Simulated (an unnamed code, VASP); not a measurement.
## Two plane-wave programs on CuO

```
CELL_PARAMETERS angstrom
2.83633 0.00000 0.00000
-1.41816 2.45633 2.76811
0.00000 0.00000 5.53623
ATOMIC_POSITIONS crystal
Cu 0.00000 0.00000 0.00000
Cu 0.00000 0.00000 0.50000
O 0.66667 0.33333 0.08333
O 0.66667 0.33333 0.58333
```

Alike in both runs: task single point; functional PBE; k mesh 8 × 8 × 8; occupations gaussian, width 0.05 eV; collinear spin; Hubbard terms Cu d U = 7.0 eV, J = 0.7 eV.

```csv
,VASP,unnamed code
version,VASP 6.6.1,unnamed code
potentials or method,"VASP PAW PBE potentials, release 64 (Cu_sv_GW, O)","scalar-relativistic, plane waves, PAW"
plane-wave cutoff (eV),820,420
valence electrons in the cell,50,50
```

|  | VASP | unnamed code | unnamed code less VASP |
| --- | --- | --- | --- |
| gap on the k mesh at the Fermi level (eV) | none | none | - |
| pressure (GPa) | -0.6 | 5.8 | +6.45 |
| rms of the force components (eV/Å) | 0.002 | 0.007 | +0.0049 |
| net moment per atom (μB) | 0.50 | 0.50 | 0.000 |
| size of the moment on the site where the two differ most (μB) | 0.46 | 0.61 | +0.143 |

Site moments also hang on the region over which each program counts them. The programs project onto different local orbitals, so the same U acts differently, and such runs can settle in different states. A gap of «none» marks a metal or a gap that the smearing closes. The unnamed code's warnings: filled band counts differ across k points, seeded moment not kept, specified occupation not kept, symmetry narrowed by occupation matrices.

Cost of the runs:

|  | VASP | unnamed code |
| --- | --- | --- |
| wall time | not given | 206 s |
| run on | 1 core | 2 threads |
| processor | Intel Xeon 6975P-C (Granite Rapids) | Arm Neoverse V1 |
| launch command | `mpirun -np 1 vasp_std > vasp.out` | `dft run input.yaml --threads 2 --pin off --max-ram 3072MiB --backend cpu --events-out ev --progress --plain --runs-dir out` |

Each time is that of a single run on a shared host, so it is rough. A time includes anything else that the run computed. The unnamed code was a development build.
